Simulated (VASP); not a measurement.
A run of VASP 6.6.1:

Contents of INCAR:

```
SYSTEM = ThB
PREC     = Accurate       ! precision mode
ENCUT    = 520            ! plane-wave cutoff, eV
EDIFF    = 1E-6           ! SCF threshold, eV
ISMEAR   = 0              ! smearing method
SIGMA    = 0.05           ! smearing width, eV
LREAL    = .False.        ! projectors in reciprocal space
LASPH    = .True.         ! aspherical terms in the spheres
NELM     = 80             ! most SCF steps
ALGO     = Fast           ! electronic algorithm
ISIF     = 2              ! what is computed and relaxed
LWAVE    = .False.        ! write WAVECAR
LCHARG   = .False.        ! write CHGCAR
GGA      = PE             ! functional
NBANDS   = 14             ! bands
```

KPOINTS

```
Automatic mesh
0
Gamma
  6 6 6
  0 0 0
```

File POSCAR:

```
ThB
1.0
    0.0000000000      2.8651395027      2.8651395027
    2.8651395027      0.0000000000      2.8651395027
    2.8651395027      2.8651395027      0.0000000000
Th B
1 1
Direct
    0.5000000000      0.5000000000      0.5000000000
    0.0000000000      0.0000000000      0.0000000000
```

Potentials or basis: VASP PAW PBE potentials, release 64 (Th, B).

Command:

```sh
$ cat potpaw_PBE.64/Th/POTCAR potpaw_PBE.64/B/POTCAR > POTCAR
$ mpirun -np 1 vasp_std > vasp.out
```

Hardware: 1 thread of Intel(R) Xeon(R) Platinum 8559C (Emerald Rapids) (shared host).

How long does it take, and how much memory?

Run time: 19 s on 1 thread of Intel(R) Xeon(R) Platinum 8559C (Emerald Rapids), on a shared host, peak memory 0.17 GiB. Counts: scf iterations 27, k points 16.
